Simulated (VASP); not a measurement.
Wanted: the native input for a VASP 6.6.1 run.

```yaml
Task: single point
Functional: PBE
Potentials_or_basis: VASP PAW PBE potentials, release 64 (Zn, Sb, O)
Cutoff: 600 eV
k_mesh: 4 × 4 × 4
Occupations: gaussian, width 0.1 eV
Spin: no spin polarisation
Dipole_correction: no
Further_INCAR_settings: ALGO = Normal; EDIFF = 1e-06; NBANDS = 39
```

The structure of ZnSbO2 lies in POSCAR:

```
ZnSbO2
1.0
    5.2156405902     -0.2492909677      0.3027398577
   -1.2306153304      4.9713439254     -0.0386154962
    0.1981325512     -0.0888437476      5.8740510072
Zn Sb O
2 2 4
Direct
    0.3721962153      0.4777996363     -0.0108645486
    0.7032399532      0.4834548715      0.4414521550
    0.0185130113      0.8387011122      0.8949685833
    0.0030606569      0.1391785839      0.4560263358
    0.6613796250      0.6475189099      0.7723925089
    0.8500183205      0.8124848290      0.2284399059
    0.0342880743      0.2332016431      0.9131439971
    0.3573041434      0.3676604140      0.3044410626
```

The input as run:

INCAR

```
SYSTEM = ZnSbO2
PREC = Accurate ; ENCUT = 600
EDIFF = 1E-6 ; ISMEAR = 0
SIGMA = 0.1 ; LREAL = .False.
LASPH = .True. ; NELM = 120
ALGO = Normal ; ISIF = 2
LWAVE = .False. ; LCHARG = .True.
GGA = PE ; LELF = .True.
LVHAR = .True. ; NBANDS = 39
GGA_COMPAT = .False.
```

KPOINTS

```
Automatic mesh
0
Gamma
  4 4 4
  0 0 0
```

Potentials or basis: VASP PAW PBE potentials, release 64 (Zn, Sb, O).

Run with:

```console
$ cat potpaw_PBE.64/Zn/POTCAR potpaw_PBE.64/Sb/POTCAR potpaw_PBE.64/O/POTCAR > POTCAR
$ mpirun -np 1 vasp_std > vasp.out
```

Results of the run:

The pressure is 0.1 GPa, the largest force is 0.086 eV/Å and the band gap on the k mesh is 1.32 eV.

Caveat: spin-orbit coupling is left out, which moves the levels of the heavy elements.

Run time: 4.6 min on 1 thread of Intel(R) Xeon(R) Processor (Emerald Rapids), on a shared host, peak memory 0.42 GiB.
